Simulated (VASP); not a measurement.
# Zn2Rh (Imma) in VASP: single point with PBE

Aim: the single point of Zn2Rh with PBE.

All numbers are computed with VASP 6.6.1; they aren't measurements. Logs are shortened: lines on timing, memory, paths and dates and some standing lists are left out, and cuts for length are marked.

## Step 1: The cell of the first run

Symmetry: Imma, No. 74, orthorhombic system. Conventional cell: a = 4.135 Å, b = 6.663 Å, c = 6.795 Å, α = 90.00°, β = 90.00°, γ = 90.00°. Within 3.0 Å of Zn (site symmetry m) lie 4 Zn at 2.27 to 2.65 Å and 6 Rh at 2.83 to 2.98 Å. Rh (site symmetry mm2) has 12 Zn at 2.83 to 2.98 Å and 4 Rh at 3.39 to 3.45 Å within 3.7 Å.

## Step 2: Single point, PBE

Input file POSCAR:

```
Zn2Rh
1.0
   -2.0674250000      3.3316260000      3.3977370000
    4.1348500000      0.0000000000      0.0000000000
    2.0674250000      3.3316260000     -3.3977370000
Zn Rh
4 2
Direct
    0.2100000000      0.1590000000      0.8920000000
    0.6080000000      0.1590000000      0.2900000000
    0.7900000000      0.8410000000      0.1080000000
    0.3920000000      0.8410000000      0.7100000000
    0.7970000000      0.5470000000      0.7030000000
    0.2030000000      0.4530000000      0.2970000000
```

Input file INCAR.step1:

```
  ALGO = Normal
  EDIFF = 1E-6
  ENCUT = 520
  GGA = PE
  ISIF = 2
  ISMEAR = -1
  LASPH = True
  LCHARG = True
  LMAXMIX = 4
  LREAL = False
  LWAVE = False
  NBANDS = 48
  NELM = 100
  PREC = Accurate
  SIGMA = 0.1
```

Input file KPOINTS.step1:

```
k-points
0
Gamma
  8 8 8
```

Input file INCAR.step2:

```
  ALGO = Normal
  EDIFF = 1E-6
  ENCUT = 520
  GGA = PE
  ICHARG = 11
  ISIF = 2
  ISMEAR = -5
  LASPH = True
  LCHARG = False
  LMAXMIX = 4
  LORBIT = 11
  LREAL = False
  LWAVE = False
  NEDOS = 2001
  NELM = 100
  PREC = Accurate
  SIGMA = 0.1
```

Input file KPOINTS.step2:

```
k-points
0
Gamma
  12 12 12
```

Potentials or basis: VASP PAW PBE potentials, release 64 (Zn, Rh_pv).

Started as:

```console
cat potpaw_PBE.64/Zn/POTCAR potpaw_PBE.64/Rh_pv/POTCAR > POTCAR
cp INCAR.step1 INCAR
cp KPOINTS.step1 KPOINTS
mpirun -np 1 vasp_std > vasp.out
cp INCAR.step2 INCAR
cp KPOINTS.step2 KPOINTS
mpirun -np 1 vasp_std > vasp.out
```

OUTCAR:

```text
EDIFF = 1E-6
   ENCUT = 520
   GGA = PE
   ICHARG = 11
   ISIF = 2
   ISMEAR = -5
   LASPH = True
   LORBIT = 11
   LREAL = False
   NELM = 100
   PREC = Accurate

 ion  position               nearest neighbor table
   1  0.210  0.159  0.892-   3 2.27   4 2.41   4 2.41   2 2.65   6 2.83   6 2.83   6 2.83   5 2.95
                             5 2.98   5 2.98
   2  0.608  0.159  0.290-   4 2.27   3 2.41   3 2.41   1 2.65   6 2.83   6 2.83   6 2.83   5 2.95
                             5 2.98   5 2.98
   3  0.790  0.841  0.108-   1 2.27   2 2.41   2 2.41   4 2.65   5 2.83   5 2.83   5 2.83   6 2.95
                             6 2.98   6 2.98
   4  0.392  0.841  0.710-   2 2.27   1 2.41   1 2.41   3 2.65   5 2.83   5 2.83   5 2.83   6 2.95
                             6 2.98   6 2.98
   5  0.797  0.547  0.703-   3 2.83   4 2.83   3 2.83   4 2.83   4 2.83   3 2.83   2 2.95   1 2.95
                             1 2.98   2 2.98   2 2.98   1 2.98
   6  0.203  0.453  0.297-   1 2.83   2 2.83   1 2.83   2 2.83   1 2.83   2 2.83   4 2.95   3 2.95
                             3 2.98   4 2.98   4 2.98   3 2.98

  LATTYP: Found a body centered orthorhombic cell.
 ALAT       =     4.1348500000
 B/A-ratio  =     1.6114857855
 C/A-ratio  =     1.6434632453

  Lattice vectors:

 A1 = (  -2.0674250000,   3.3316260000,   3.3977370000)
 A2 = (   2.0674250000,  -3.3316260000,   3.3977370000)
 A3 = (   2.0674250000,   3.3316260000,  -3.3977370000)

Analysis of symmetry for initial positions (statically):
=====================================================================
 Subroutine PRICEL returns:
 Original cell was already a primitive cell.

 Routine SETGRP: Setting up the symmetry group for a
 body centered orthorhombic supercell.

 Subroutine GETGRP returns: Found  8 space group operations
 (whereof  4 operations were pure point group operations)
 out of a pool of  8 trial point group operations.

The static configuration has the point symmetry C_2h.
 The point group associated with its full space group is D_2h.

Analysis of symmetry for dynamics (positions and initial velocities):
=====================================================================
 Subroutine PRICEL returns:
 Original cell was already a primitive cell.

 Routine SETGRP: Setting up the symmetry group for a
 body centered orthorhombic supercell.

 Subroutine GETGRP returns: Found  8 space group operations
 (whereof  4 operations were pure point group operations)
 out of a pool of  8 trial point group operations.

The dynamic configuration has the point symmetry C_2h.
 The point group associated with its full space group is D_2h.

 Subroutine INISYM returns: Found  8 space group operations
 (whereof  4 operations are pure point group operations),
 and found     1 'primitive' translations

----------------------------------------------------------------------------------------

                                     Primitive cell

  volume of cell :      93.6129

  direct lattice vectors                    reciprocal lattice vectors
    -2.067425000  3.331626000  3.397737000     0.000000000  0.150076869  0.147156769
     4.134850000  0.000000000  0.000000000     0.241846742  0.000000000  0.147156769
     2.067425000  3.331626000 -3.397737000     0.000000000  0.150076869 -0.147156769

  length of vectors
     5.188313277  4.134850000  5.188313277     0.210186064  0.283098854  0.210186064

  position of ions in fractional coordinates (direct lattice)
     0.210000000  0.159000000  0.892000000
     0.608000000  0.159000000  0.290000000
     0.790000000  0.841000000  0.108000000
     0.392000000  0.841000000  0.710000000
     0.797000000  0.547000000  0.703000000
     0.203000000  0.453000000  0.297000000

  ion indices of the primitive-cell ions
   primitive index   ion index
                 1           1
                 2           2
                 3           3
                 4           4
                 5           5
                 6           6

----------------------------------------------------------------------------------------

 KPOINTS: k-points

Automatic generation of k-mesh.
 Grid dimensions read from file:
 generate k-points for:   12   12   12

 Generating k-lattice:

  Cartesian coordinates                     Fractional coordinates (reciprocal lattice)
     0.000000000  0.012506406  0.012263064     0.083333333  0.000000000 -0.000000000
     0.020153895  0.000000000  0.012263064     0.000000000  0.083333333 -0.000000000
     0.000000000  0.012506406 -0.012263064    -0.000000000  0.000000000  0.083333333

  Length of vectors
     0.017515505  0.023591571  0.017515505

  Shift w.r.t. Gamma in fractional coordinates (k-lattice)
     0.000000000  0.000000000  0.000000000

 TETIRR: Found   1364 inequivalent tetrahedra from    10368

 Subroutine IBZKPT returns following result:
 ===========================================

 Found    280 irreducible k-points:

 Following reciprocal coordinates:
            Coordinates               Weight
  0.000000  0.000000  0.000000      1.000000
  0.083333  0.000000 -0.000000      4.000000
  0.166667  0.000000 -0.000000      4.000000
  0.250000  0.000000  0.000000      4.000000
  0.333333  0.000000 -0.000000      4.000000
  0.416667  0.000000 -0.000000      4.000000
[... 16 lines left out ...]
  0.250000  0.166667 -0.000000      8.000000
  0.333333  0.166667 -0.000000      8.000000
 [... further k-points ...]
   k-points           NKPTS =    280   k-points in BZ     NKDIM =    280   number of bands    NBANDS=     46
   number of dos      NEDOS =   2001   number of ions     NIONS =      6
   total plane-waves  NPLWV =  51200
   dimension x,y,z NGX =    40 NGY =   32 NGZ =   40
   dimension x,y,z NGXF=    80 NGYF=   64 NGZF=   80
   ions per type =               4   2
   NGX,Y,Z   is equivalent  to a cutoff of  12.82, 12.87, 12.82 a.u.
   NGXF,Y,Z  is equivalent  to a cutoff of  25.63, 25.73, 25.63 a.u.
 SYSTEM =  unknown system
   PREC   = accura    normal or accurate (medium, high low for compatibility)
   ISTART =      0    job   : 0-new  1-cont  2-samecut
   ICHARG =     11    charge: 1-file 2-atom 10-const
   ISPIN  =      1    spin polarized calculation?
   LNONCOLLINEAR =      F non collinear calculations
   LSORBIT =      F    spin-orbit coupling
   LASPH  =      T    aspherical Exc in radial PAW
   ENCUT  =  520.0 eV  38.22 Ry    6.18 a.u.   9.65  7.69  9.65*2*pi/ulx,y,z
   NELM   =    100;   NELMIN=  2; NELMDL=  0     # of ELM steps
   EDIFF  = 0.1E-05   stopping-criterion for ELM
   LREAL  =      F    real-space projection
   EDIFFG = 0.1E-04   stopping-criterion for IOM
   NSW    =      0    number of steps for IOM
   IBRION =     -1    ionic relax: 0-MD 1-quasi-New 2-CG
   NFREE  =      0    steps in history (QN), initial steepest desc. (CG)
   ISIF   =      2    stress and relaxation
   ISYM   =      2    0-nonsym 1-usesym 2-fastsym
   POTIM  = 0.5000    time-step for ionic-motion
   TEBEG  =    0.0;   TEEND  =   0.0 temperature during run
   PSTRESS=    0.0 pullay stress
   NELECT =      78.0000    total number of electrons
   NUPDOWN=      -1.0000    fix difference up-down
   EMIN   =  10.00;   EMAX   =-10.00  energy-range for DOS
   EFERMI =   0.00;   METHOD = LEGACY
   ISMEAR =    -5;   SIGMA  =   0.10  broadening in eV -4-tet -1-fermi 0-gaus
   EFERMI_NEDOS =   21; number of points for ismear=-14 and -15
   IALGO  =     38    algorithm
   IMIX   =      4    mixing-type and parameters
     AMIX     =   0.40;   BMIX     =  1.00
     AMIX_MAG =   1.60;   BMIX_MAG =  1.00
  volume/ion in A,a.u.               =      15.60       105.29
  Fermi-wavevector in a.u.,A,eV,Ry     =   1.540498  2.911119 32.288446  2.373134
  Thomas-Fermi vector in A             =   2.646576
   LORBIT       =     11    0 simple, 1 ext, 2 COOP (PROOUT), +10 PAW based schemes
   GGA     = PE    functional components
   LHFCALC =     F    Hartree Fock is set to
   AEXX    =    0.0000 exact exchange contribution
   IVDW    =     0    specifies the selected vdW correction
   LEPSILON=     F    determine dielectric tensor
   LRPA    =     F    only Hartree local field effects (RPA)
 non-spin polarized calculation
 Fermi weights with tetrahedron method with Bloechl corrections
  energy-cutoff  :      520.00
  volume of cell :       93.61
 maximum number of plane-waves:      2545

 number of electron      78.0000021 magnetization

 Free energy of the ion-electron system (eV)
  ---------------------------------------------------
  ext. energy  EPLUGINS =         0.00000000
  ---------------------------------------------------
  free energy    TOTEN  =       -19.08451359 eV

  energy without entropy =      -19.08451359  energy(sigma->0) =      -19.08451359

 E-fermi :   4.5764     XC(G=0): -11.9884

 val. band max:        4.5977342654   @ k =   0.4167   0.2500  -0.0000
 cond. band min:       4.5679409094   @ k =   0.5000  -0.2500   0.1667
 fundamental gap:     -0.0297933560
 Fermi energy:         4.5763533122

 k-point     1 :       0.0000    0.0000    0.0000
  band No.  band energies     occupation
      1     -41.0517      2.00000
      2     -41.0254      2.00000
      3     -40.9499      2.00000
      4     -40.9452      2.00000
      5     -40.9323      2.00000
      6     -40.9190      2.00000
[... 38 lines left out ...]
     45       9.5839      0.00000
     46       9.7612      0.00000

 k-point     2 :       0.0833    0.0000   -0.0000
  band No.  band energies     occupation
      1     -41.0513      2.00000
      2     -41.0259      2.00000
      3     -40.9500      2.00000
      4     -40.9451      2.00000
      5     -40.9323      2.00000
      6     -40.9190      2.00000
[... 38 lines left out ...]
     45       9.4428      0.00000
     46       9.6546      0.00000

 k-point     3 :       0.1667    0.0000   -0.0000
  band No.  band energies     occupation
      1     -41.0500      2.00000
      2     -41.0272      2.00000
      3     -40.9503      2.00000
      4     -40.9449      2.00000
      5     -40.9324      2.00000
      6     -40.9190      2.00000
[... 38 lines left out ...]
     45       9.1162      0.00000
     46       9.1963      0.00000

 k-point     4 :       0.2500    0.0000    0.0000
  band No.  band energies     occupation
      1     -41.0480      2.00000
      2     -41.0293      2.00000
      3     -40.9506      2.00000
      4     -40.9446      2.00000
      5     -40.9324      2.00000
      6     -40.9189      2.00000
[... 920 lines left out ...]
     45       9.8468      0.00000
     46      10.0614      0.00000

 k-point    23 :       0.2500    0.1667   -0.0000
  band No.  band energies     occupation
      1     -41.0485      2.00000
      2     -41.0288      2.00000
      3     -40.9514      2.00000
      4     -40.9458      2.00000
      5     -40.9309      2.00000
      6     -40.9195      2.00000
[... 38 lines left out ...]
     45       9.5789      0.00000
     46      10.8553      0.00000

 k-point    24 :       0.3333    0.1667   -0.0000
  band No.  band energies     occupation
      1     -41.0459      2.00000
      2     -41.0315      2.00000
      3     -40.9516      2.00000
      4     -40.9457      2.00000
      5     -40.9310      2.00000
      6     -40.9194      2.00000
[... 38 lines left out ...]
     45      10.1736      0.00000
     46      11.3318      0.00000

 [... further k-points ...]

------------------------ aborting loop because EDIFF is reached ----------------------------------------

  FORCE on cell =-STRESS in cart. coord.  units (eV):
  Direction    XX          YY          ZZ          XY          YZ          ZX
  --------------------------------------------------------------------------------------
  -------------------------------------------------------------------------------------
  Total       -3.8900062    -10.6066857      0.0207382      0.0000000     -0.0000000      0.0000000
  in kB      -66.5771382   -181.5325578      0.3549320      0.0000000     -0.0000000      0.0000000
  external PRESSURE =     -82.5849213 kB  Pullay stress =       0.0000000 kB

 VOLUME and BASIS-vectors are now :
 -----------------------------------------------------------------------------
  energy-cutoff  :      520.00
  volume of cell :       93.61
      direct lattice vectors                 reciprocal lattice vectors
    -2.067425000  3.331626000  3.397737000     0.000000000  0.150076869  0.147156769
     4.134850000  0.000000000  0.000000000     0.241846742  0.000000000  0.147156769
     2.067425000  3.331626000 -3.397737000     0.000000000  0.150076869 -0.147156769

 POSITION                                       TOTAL-FORCE (eV/Angst)
 -----------------------------------------------------------------------------------
      2.06743      3.67145     -2.31726         0.000000      0.044535      0.823301
      0.00000      2.99180      1.08048         0.000000     -0.044535      0.823301
      2.06743      2.99180      2.31726         0.000000     -0.044535     -0.823301
      4.13485      3.67145     -1.08048        -0.000000      0.044535     -0.823301
      2.06743      4.99744      0.31939         0.000000     -0.000000     -0.473555
      2.06743      1.66581     -0.31939        -0.000000     -0.000000      0.473555
 -----------------------------------------------------------------------------------
    total drift:                               -0.000000      0.000000     -0.000000

  FREE ENERGIE OF THE ION-ELECTRON SYSTEM (eV)
  ---------------------------------------------------
  free  energy   TOTEN  =       -19.0845135936 eV

  energy  without entropy=      -19.0845135936  energy(sigma->0) =      -19.08451359

 total charge

# of ion       s       p       d       tot
------------------------------------------
    1        0.601   0.496   9.741  10.838
    2        0.601   0.496   9.741  10.838
    3        0.601   0.496   9.741  10.838
    4        0.601   0.496   9.741  10.838
    5        0.252   6.135   7.195  13.582
    6        0.252   6.135   7.195  13.582
--------------------------------------------------
tot          2.908  14.253  53.356  70.516
```

Run time: 28 min. Hardware: 1 thread of Oxide Virtual Turin-like, shared host; peak memory 0.88 GiB.

Results:

```yaml
Valence_electrons_inside_the_program's_atomic_spheres: Zn 10.84; Rh 13.58
```

Levels at points of the mesh, in eV from the Fermi level:
```csv
k point,band 36,band 37,band 38,band 39,band 40,band 41,band 42,band 43
"(0.00, 0.00, 0.00)",-0.73,-0.69,-0.48,-0.32,1.81,1.81,4.47,4.52
"(0.50, 0.00, 0.00)",-1.44,-0.98,-0.88,0.75,1.20,2.83,3.12,3.19
"(0.00, 0.50, 0.00)",-1.24,-0.80,-0.74,-0.71,-0.53,1.13,1.63,2.73
"(0.50, 0.50, 0.00)",-1.52,-0.78,-0.78,-0.22,-0.22,1.30,1.30,3.70
"(0.50, 0.00, 0.50)",-0.95,-0.93,-0.78,-0.71,-0.03,0.04,4.15,4.99
```
